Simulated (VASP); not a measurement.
# MgH16Cl2O8 in VASP: further runs

Runs on MgH16Cl2O8. Level: PBE+D3(BJ). Tasks: single point.

Program: VASP 6.6.1. These are calculated values, not measurements. Logs are shortened: lines on timing, memory, paths and dates and some standing lists are left out, and cuts for length are marked.

## Step 1: The cell of the first run

The cell holds a disordered packing, 27 atoms: a = 6.739 Å, b = 6.739 Å, c = 6.739 Å, α = 90.00°, β = 90.00°, γ = 90.00°.

## Step 2: Single point, PBE+D3(BJ)

INCAR

```
ALGO = Normal
EDIFF = 1E-6
ENCUT = 520
GGA = PE
GGA_COMPAT = F
ISIF = 2
ISMEAR = -1
IVDW = 12
LASPH = T
LCHARG = F
LREAL = F
LWAVE = F
NBANDS = 59
NELM = 120
PREC = Accurate
SIGMA = 0.02
```

KPOINTS

```
k-points
0
Gamma
  1 1 1
```

POSCAR

```
MgH16Cl2O8
1.0
    6.7386640000      0.0000000000      0.0000000000
    0.0000000000      6.7386640000      0.0000000000
    0.0000000000      0.0000000000      6.7386640000
O H Mg Cl
8 16 1 2
Direct
    0.4576278028      0.5138110462      0.9421303689
    0.3266374462      0.6067819971      0.3454097133
    0.6091563550      0.1874852345      0.7766524640
    0.6622232537      0.3835033176      0.3354374101
    0.0861891912      0.5941237017      0.8147163889
    0.2330580661     -0.0595518637      0.7205434193
    0.8687923897      0.7195639967      0.1215522840
    0.9748965077      0.1258558076      0.0301395054
    0.3358974420      0.5524685605      0.8852793373
    0.5231749201      0.3986250093      0.8769987641
    0.2523497239      0.7323855292      0.3471459625
    0.2192422712      0.5039129418      0.3743026808
    0.6975418273      0.1375791997      0.8816139223
    0.6950339118      0.2290216577      0.6713793713
    0.8064803350      0.3779087368      0.3739613668
    0.6384351557      0.2673378581      0.2494559752
    0.1432628189      0.7051100930      0.7364812966
    0.0578601337      0.4972499000      0.7130641920
    0.2003512862      0.0268599236      0.6045857161
    0.3743175205     -0.0339533177      0.7638309315
    0.9137122729      0.8563418506      0.1474921438
    0.9428278365      0.6469234851      0.0124950584
    1.0320443340      0.2119114412      0.1386328210
    1.0982740793      0.1089236680     -0.0514048482
    0.5868819101      0.6457808254      0.1752721311
    0.0606796837      0.2760191041      0.4681640159
    0.4774685309     -0.0083992910      0.1584438696
```

Potentials or basis: VASP PAW PBE potentials, release 64 (O, H, Mg, Cl).

Launch:

```console
cat potpaw_PBE.64/O/POTCAR potpaw_PBE.64/H/POTCAR potpaw_PBE.64/Mg/POTCAR potpaw_PBE.64/Cl/POTCAR > POTCAR
mpirun -np 1 vasp_gam > vasp.out
```

OUTCAR:

```text
EDIFF = 1E-6
   ENCUT = 520
   GGA = PE
   ISIF = 2
   ISMEAR = -1
   IVDW = 12
   LASPH = T
   LREAL = F
   NELM = 120
   PREC = Accurate
 IVDW          = 12

 ion  position               nearest neighbor table
   1  0.458  0.514  0.942-   9 0.94  10 1.00  25 2.00
   2  0.327  0.607  0.345-  11 0.98  12 1.02  25 2.11
   3  0.609  0.187  0.777-  14 0.96  13 0.98
   4  0.662  0.384  0.335-  16 0.99  15 1.01  25 2.13
   5  0.086  0.594  0.815-  18 0.97  17 0.99
   6  0.233  0.940  0.721-  19 1.00  20 1.01
   7  0.869  0.720  0.122-  21 0.99  22 1.01  25 2.00
   8  0.975  0.126  0.030-  24 1.00  23 1.01
   9  0.336  0.552  0.885-   1 0.94
  10  0.523  0.399  0.877-   1 1.00
  11  0.252  0.732  0.347-   2 0.98
  12  0.219  0.504  0.374-   2 1.02
  13  0.698  0.138  0.882-   3 0.98
  14  0.695  0.229  0.671-   3 0.96
[... 8 lines left out ...]
  23  0.032  0.212  0.139-   8 1.01
  24  0.098  0.109  0.949-   8 1.00
  25  0.587  0.646  0.175-   7 2.00   1 2.00   2 2.11   4 2.13  27 2.45
  26  0.061  0.276  0.468-
  27  0.477  0.992  0.158-  25 2.45

  LATTYP: Found a simple cubic cell.
 ALAT       =     6.7386640000

  Lattice vectors:

 A1 = (   6.7386640000,   0.0000000000,   0.0000000000)
 A2 = (   0.0000000000,   6.7386640000,   0.0000000000)
 A3 = (   0.0000000000,   0.0000000000,   6.7386640000)

Analysis of symmetry for initial positions (statically):
=====================================================================
 Subroutine PRICEL returns:
 Original cell was already a primitive cell.

 Routine SETGRP: Setting up the symmetry group for a
 simple cubic supercell.

 Subroutine GETGRP returns: Found  1 space group operations
 (whereof  1 operations were pure point group operations)
 out of a pool of 48 trial point group operations.

The static configuration has the point symmetry C_1 .

Analysis of symmetry for dynamics (positions and initial velocities):
=====================================================================
 Subroutine PRICEL returns:
 Original cell was already a primitive cell.

 Routine SETGRP: Setting up the symmetry group for a
 simple cubic supercell.

 Subroutine GETGRP returns: Found  1 space group operations
 (whereof  1 operations were pure point group operations)
 out of a pool of 48 trial point group operations.

The dynamic configuration has the point symmetry C_1 .

 Subroutine INISYM returns: Found  1 space group operations
 (whereof  1 operations are pure point group operations),
 and found     1 'primitive' translations

----------------------------------------------------------------------------------------

                                     Primitive cell

  volume of cell :     306.0000

  direct lattice vectors                    reciprocal lattice vectors
     6.738664000  0.000000000  0.000000000     0.148397368  0.000000000  0.000000000
     0.000000000  6.738664000  0.000000000     0.000000000  0.148397368  0.000000000
     0.000000000  0.000000000  6.738664000     0.000000000  0.000000000  0.148397368

  length of vectors
     6.738664000  6.738664000  6.738664000     0.148397368  0.148397368  0.148397368

  position of ions in fractional coordinates (direct lattice)
     0.457627803  0.513811046  0.942130369
     0.326637446  0.606781997  0.345409713
     0.609156355  0.187485235  0.776652464
     0.662223254  0.383503318  0.335437410
     0.086189191  0.594123702  0.814716389
     0.233058066  0.940448136  0.720543419
[... 19 lines left out ...]
     0.060679684  0.276019104  0.468164016
     0.477468531  0.991600709  0.158443870

  ion indices of the primitive-cell ions
   primitive index   ion index
                 1           1
                 2           2
                 3           3
                 4           4
                 5           5
                 6           6
[... 19 lines left out ...]
                26          26
                27          27

----------------------------------------------------------------------------------------

 KPOINTS: k-points

Automatic generation of k-mesh.
 Grid dimensions read from file:
 generate k-points for:    1    1    1

 Generating k-lattice:

  Cartesian coordinates                     Fractional coordinates (reciprocal lattice)
     0.148397368  0.000000000  0.000000000     1.000000000  0.000000000  0.000000000
     0.000000000  0.148397368  0.000000000     0.000000000  1.000000000  0.000000000
     0.000000000  0.000000000  0.148397368     0.000000000  0.000000000  1.000000000

  Length of vectors
     0.148397368  0.148397368  0.148397368

  Shift w.r.t. Gamma in fractional coordinates (k-lattice)
     0.000000000  0.000000000  0.000000000

 Subroutine IBZKPT returns following result:
 ===========================================

 Found      1 irreducible k-points:

 Following reciprocal coordinates:
            Coordinates               Weight
  0.000000  0.000000  0.000000      1.000000
   k-points           NKPTS =      1   k-points in BZ     NKDIM =      1   number of bands    NBANDS=     59
   number of dos      NEDOS =    301   number of ions     NIONS =     27
   total plane-waves  NPLWV = 125000
   dimension x,y,z NGX =    50 NGY =   50 NGZ =   50
   dimension x,y,z NGXF=   100 NGYF=  100 NGZF=  100
   ions per type =               8  16   1   2
   NGX,Y,Z   is equivalent  to a cutoff of  12.34, 12.34, 12.34 a.u.
   NGXF,Y,Z  is equivalent  to a cutoff of  24.67, 24.67, 24.67 a.u.
 SYSTEM =  unknown system
   PREC   = accura    normal or accurate (medium, high low for compatibility)
   ISTART =      0    job   : 0-new  1-cont  2-samecut
   ICHARG =      2    charge: 1-file 2-atom 10-const
   ISPIN  =      1    spin polarized calculation?
   LNONCOLLINEAR =      F non collinear calculations
   LSORBIT =      F    spin-orbit coupling
   LASPH  =      T    aspherical Exc in radial PAW
   ENCUT  =  520.0 eV  38.22 Ry    6.18 a.u.  12.53 12.53 12.53*2*pi/ulx,y,z
   NELM   =    120;   NELMIN=  2; NELMDL= -5     # of ELM steps
   EDIFF  = 0.1E-05   stopping-criterion for ELM
   LREAL  =      F    real-space projection
   EDIFFG = 0.1E-04   stopping-criterion for IOM
   NSW    =      0    number of steps for IOM
   IBRION =     -1    ionic relax: 0-MD 1-quasi-New 2-CG
   NFREE  =      0    steps in history (QN), initial steepest desc. (CG)
   ISIF   =      2    stress and relaxation
   ISYM   =      2    0-nonsym 1-usesym 2-fastsym
   POTIM  = 0.5000    time-step for ionic-motion
   TEBEG  =    0.0;   TEEND  =   0.0 temperature during run
   PSTRESS=    0.0 pullay stress
   NELECT =      80.0000    total number of electrons
   NUPDOWN=      -1.0000    fix difference up-down
   EMIN   =  10.00;   EMAX   =-10.00  energy-range for DOS
   EFERMI =   0.00;   METHOD = LEGACY
   ISMEAR =    -1;   SIGMA  =   0.02  broadening in eV -4-tet -1-fermi 0-gaus
   EFERMI_NEDOS =   21; number of points for ismear=-14 and -15
   IALGO  =     38    algorithm
   IMIX   =      4    mixing-type and parameters
     AMIX     =   0.40;   BMIX     =  1.00
     AMIX_MAG =   1.60;   BMIX_MAG =  1.00
  volume/ion in A,a.u.               =      11.33        76.48
  Fermi-wavevector in a.u.,A,eV,Ry     =   1.046802  1.978168 14.909176  1.095793
  Thomas-Fermi vector in A             =   2.181655
   LORBIT       =      0    0 simple, 1 ext, 2 COOP (PROOUT), +10 PAW based schemes
   GGA     = PE    functional components
   LHFCALC =     F    Hartree Fock is set to
   AEXX    =    0.0000 exact exchange contribution
   IVDW    =    12    specifies the selected vdW correction
   LEPSILON=     F    determine dielectric tensor
   LRPA    =     F    only Hartree local field effects (RPA)
 non-spin polarized calculation
  energy-cutoff  :      520.00
  volume of cell :      306.00
 maximum number of plane-waves:      4109
 NGX is ok and might be reduce to    50

 number of electron      80.0000018 magnetization

 Free energy of the ion-electron system (eV)
  ---------------------------------------------------
  ext. energy  EPLUGINS =         0.00000000
  ---------------------------------------------------
  free energy    TOTEN  =      -128.20877024 eV

  energy without entropy =     -128.20877024  energy(sigma->0) =     -128.20877024

 E-fermi :  -1.8990     XC(G=0):  -7.1625

 val. band max:       -2.4389494976   @ k =   0.0000   0.0000   0.0000
 cond. band min:       2.0067505012   @ k =   0.0000   0.0000   0.0000
 fundamental gap:      4.4456999989
 Fermi energy:        -1.8990434819

 k-point     1 :       0.0000    0.0000    0.0000
  band No.  band energies     occupation
      1     -22.0069      2.00000
      2     -21.7459      2.00000
      3     -21.5207      2.00000
      4     -21.4306      2.00000
      5     -21.2995      2.00000
      6     -21.2691      2.00000
[... 44 lines left out ...]
     51       7.0255      0.00000
     52       7.2538      0.00000
 [bands above 52 left out]

------------------------ aborting loop because EDIFF is reached ----------------------------------------

 Edisp (eV)   -1.37470

 E8    (eV) :    -0.3477

  FORCE on cell =-STRESS in cart. coord.  units (eV):
  Direction    XX          YY          ZZ          XY          YZ          ZX
  --------------------------------------------------------------------------------------
  -------------------------------------------------------------------------------------
  Total      -0.64116    -0.78870     0.02066    -1.21762    -0.61969    -0.09534
  in kB      -3.35702    -4.12952     0.10819    -6.37528    -3.24462    -0.49918
  external pressure =       -2.46 kB  Pullay stress =        0.00 kB

 VOLUME and BASIS-vectors are now :
 -----------------------------------------------------------------------------
  energy-cutoff  :      520.00
  volume of cell :      306.00
      direct lattice vectors                 reciprocal lattice vectors
     6.738664000  0.000000000  0.000000000     0.148397368  0.000000000  0.000000000
     0.000000000  6.738664000  0.000000000     0.000000000  0.148397368  0.000000000
     0.000000000  0.000000000  6.738664000     0.000000000  0.000000000  0.148397368

 POSITION                                       TOTAL-FORCE (eV/Angst)
 -----------------------------------------------------------------------------------
      3.08380      3.46240      6.34870         2.790900     -0.154897      1.357141
      2.20110      4.08890      2.32760        -1.232537      0.478264      0.261205
      4.10490      1.26340      5.23360        -0.308775     -0.105077      0.766573
      4.46250      2.58430      2.26040         0.486754      0.762797     -0.468258
      0.58080      4.00360      5.49010         0.174466      0.193868      0.169944
      1.57050      6.33736      4.85550         0.836942      0.245591      0.002431
[... 19 lines left out ...]
      0.40890      1.86000      3.15480         0.041179      0.091401      0.119776
      3.21750      6.68206      1.06770         0.105582     -0.278649      0.238348
 -----------------------------------------------------------------------------------
    total drift:                               -0.001770     -0.000286      0.001322

  FREE ENERGIE OF THE ION-ELECTRON SYSTEM (eV)
  ---------------------------------------------------
  free  energy   TOTEN  =      -129.5834743957 eV

  energy  without entropy=     -129.5834743957  energy(sigma->0) =     -129.58347440
```

Run time: 63 s. Hardware: 1 thread of Intel Xeon 8481C, shared host; peak memory 0.33 GiB.

Results:

```
Free energy                : -129.5835 eV
Pressure                   : -0.2 GPa
Largest force              : 3.107 eV/Å
Dispersion energy per atom : -0.051 eV
```

Forces in eV/Å, atoms in the order of the input:
```
O    2.791 -0.155  1.357
O   -1.233  0.478  0.261
O   -0.309 -0.105  0.767
O    0.487  0.763 -0.468
O    0.174  0.194  0.170
O    0.837  0.246  0.002
O   -0.230 -0.787  0.343
O    1.617  0.742  0.375
H   -1.999  0.114 -0.906
H   -0.494 -0.271 -0.439
H    0.434 -0.168 -0.080
H    1.055  0.137 -0.189
H    0.054 -0.038 -0.059
H    0.554  0.175 -0.896
H   -0.453 -0.317 -0.170
H   -0.174 -0.303  0.323
H   -0.085  0.846  0.426
H   -0.292 -1.052 -0.451
H    0.428 -0.091  0.624
H   -1.154  0.130 -0.627
H    0.184 -0.067 -0.907
H    0.216  1.065  0.206
H   -0.766 -0.734 -0.443
H   -0.961 -0.427  0.056
Mg  -0.831 -0.187  0.369
Cl   0.041  0.091  0.120
Cl   0.106 -0.279  0.238
```

Caveat: the k points lie up to 0.93 Å⁻¹ apart, too coarse for converged energies, forces and pressures; the atoms stand as in a frame of molecular dynamics.

## Step 3: Single point, PBE+D3(BJ)

INCAR

```
ALGO = Normal ; EDIFF = 1E-6
ENCUT = 520 ; GGA = PE
GGA_COMPAT = F ; ISIF = 2
ISMEAR = -1 ; IVDW = 12
LASPH = T ; LCHARG = T
LELF = T ; LREAL = F
LVHAR = T ; LWAVE = F
NBANDS = 59 ; NELM = 120
PREC = Accurate ; SIGMA = 0.02
```

KPOINTS is that of step 2.

POSCAR

```
MgH16Cl2O8
1.0
    6.7386640000      0.0000000000      0.0000000000
    0.0000000000      6.7386640000      0.0000000000
    0.0000000000      0.0000000000      6.7386640000
O H Mg Cl
8 16 1 2
Direct
    0.4563070662      0.5229078049      0.9863379447
    0.3593442261      0.6972747120      0.3287001696
    0.5990356545      0.1959142050      0.7611300994
    0.6938022136      0.3903592760      0.3050011100
    0.1099921290      0.5765089341      0.8618473929
    0.2500198852     -0.0447418064      0.7327416829
    0.7950240582      0.7344037334      0.0870498959
    0.9472203986      0.1103631224      0.0495944003
    0.3904334746      0.6976308657      0.8807532176
    0.4070836593      0.3791404350      1.0054218462
    0.5206818444      0.8344235593      0.4084043959
    0.0334042475      0.9391030626      0.5836023283
    0.5542938482      0.0049861516      0.8069552066
    0.5074893184      0.1941631160      0.6704741474
    0.9964883247      0.6184460303      0.2804413456
    1.0457562508      0.3098091847      0.2515928973
    0.2363821671      0.7886726508      0.7833600251
   -0.0985506919      0.3875397260      0.5834836104
    0.1749308171     -0.0584092040      0.5554958668
    0.5894491846     -0.1122477690      0.6328405749
    0.7437082484      0.9266228439      0.1764741498
    0.8750399189      0.6653247587     -0.0151216918
    1.1040615766      0.1815345000      0.2667887878
    1.0996541748      0.6492533238      0.0063662471
    0.5774735170      0.6239960918      0.2052780789
    0.0762614073      0.2578997855      0.4736992377
    0.4578355591     -0.0427681214      0.1622280025
```

Potentials or basis: VASP PAW PBE potentials, release 64 (O, H, Mg, Cl).

Launch:

```console
cat potpaw_PBE.64/O/POTCAR potpaw_PBE.64/H/POTCAR potpaw_PBE.64/Mg/POTCAR potpaw_PBE.64/Cl/POTCAR > POTCAR
mpirun -np 1 vasp_gam > vasp.out
```

Run time: 64 s. Hardware: 1 thread of Intel Xeon 8481C, shared host; peak memory 0.34 GiB.

Results (log left out):

- Free energy: -90.0118 eV
- Pressure: -2.5 GPa
- Largest force: 9.096 eV/Å
- Dispersion energy per atom: -0.062 eV

Forces in eV/Å, atoms in the order of the input:
```
O   -0.527  0.431 -2.429
O   -1.556  1.915  3.824
O    4.814 -4.065  6.560
O    1.480 -0.622  1.313
O   -0.101  2.583  2.472
O   -0.739 -2.598 -1.414
O    1.302  1.814  1.629
O    1.091  1.170  2.903
H    0.217 -4.329  1.627
H   -0.090  2.282 -1.543
H   -2.096 -0.963  0.847
H   -0.029 -0.260  0.403
H    1.272  3.646 -1.336
H   -5.579  0.398 -5.798
H   -1.077  0.021 -0.534
H   -1.416  0.373 -1.909
H   -1.138  1.684 -0.816
H    0.401 -0.757 -1.062
H    0.917 -0.586  1.913
H   -0.231  0.190 -0.190
H    1.440 -0.772 -2.466
H    0.305  0.605 -0.709
H   -1.021 -2.307 -3.757
H    0.563 -1.656 -2.886
Mg   2.066 -2.568 -0.197
Cl  -0.699  2.163  3.942
Cl   0.432  2.209 -0.387
```

Stress tensor (GPa, compression positive):
```
-0.37 -3.12 -1.19
-3.12 -6.16 -1.28
-1.19 -1.28 -0.96
```

Levels at points of the mesh, in eV from the Fermi level:
```csv
k point,band 36,band 37,band 38,band 39,band 40,band 41,band 42,band 43,band 44,band 45
"(0.00, 0.00, 0.00)",-0.50,-0.37,-0.21,-0.10,-0.02,0.02,0.05,0.62,0.91,2.07
```

Caveat: the k points lie up to 0.93 Å⁻¹ apart, too coarse for converged energies, forces and pressures.
